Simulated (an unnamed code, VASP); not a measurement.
Rh in VASP and in the unnamed code

The input INCAR:

```
SYSTEM = Rh
PREC     = Accurate       ! precision mode
ENCUT    = 600            ! plane-wave cutoff, eV
EDIFF    = 1E-6           ! SCF threshold, eV
ISMEAR   = 0              ! smearing method
SIGMA    = 0.1            ! smearing width, eV
LREAL    = .FALSE.        ! projectors in reciprocal space
LASPH    = .TRUE.         ! aspherical terms in the spheres
NELM     = 100            ! most SCF steps
ALGO     = Fast           ! electronic algorithm
ISIF     = 3              ! what is computed and relaxed
LWAVE    = .FALSE.        ! write WAVECAR
LCHARG   = .FALSE.        ! write CHGCAR
GGA      = PS             ! functional
IBRION   = 2              ! ionic algorithm
NSW      = 100            ! ionic steps
EDIFFG   = -0.01          ! ionic threshold
```

KPOINTS

```
Automatic mesh
0
G
  24 24 22
  0 0 0
```

File POSCAR:

```
Rh
1.0
    2.5991433143      0.0000000000      0.0000000000
   -1.2995716572      2.2509241383      0.0000000000
    0.0000000000      0.0000000000      2.5077591184
Rh
1
Direct
    0.0000000000      0.0000000000      0.0000000000
```

Input for the unnamed code:

```yaml
crystal:
  lattice:
    - [2.5991433143, 0.0, 0.0]
    - [-1.2995716572, 2.2509241383, 0.0]
    - [0.0, 0.0, 2.5077591184]
  atoms:
    - { symbol: Rh, position: [0.0, 0.0, 0.0] }
basis:
  ecutwfc: 420
kpoints:
  mp_grid: { grid: [24, 24, 22] }
hamiltonian:
  xc: pbesol
scf:
  occupations: { method: gaussian, width: 0.1 }
output:
  forces: true
  stress: true
  eigenvalues: true
relax:
  adjacent_minimum: "off"
  f_tol: 0.01
  max_steps: 80
  cell: { stress_tol: 0.05 }
```

Alike in both runs: task relaxation of cell and atoms; functional PBEsol; k mesh 24 × 24 × 22; occupations gaussian, width 0.1 eV; no spin polarisation.

```csv
,VASP,unnamed code
version,VASP 6.6.1,unnamed code
potentials or method,"VASP PAW PBE potentials, release 64 (Rh_pv)","scalar-relativistic, plane waves, PAW"
plane-wave cutoff (eV),600,420
valence electrons in the cell,15,17
```

The unnamed code gave:

* gap on the k mesh at the Fermi level, each at its own relaxed structure (eV): none
* relaxed volume (Å³/atom): 14.69
* relaxed length of the cell vector where the two differ most in proportion (Å): 2.505

Task: Which values does VASP return?

Result: gap on the k mesh at the Fermi level, each at its own relaxed structure (eV): none; relaxed volume (Å³/atom): 14.68; relaxed length of the cell vector where the two differ most in proportion (Å): 2.505.

VASP's potentials were made for PBE, not for PBEsol. A gap of «none» marks a metal or a gap that the smearing closes. VASP's potentials hold 15 valence electrons a cell and the unnamed code's 17, so a difference there can come from the potentials and not from the codes.
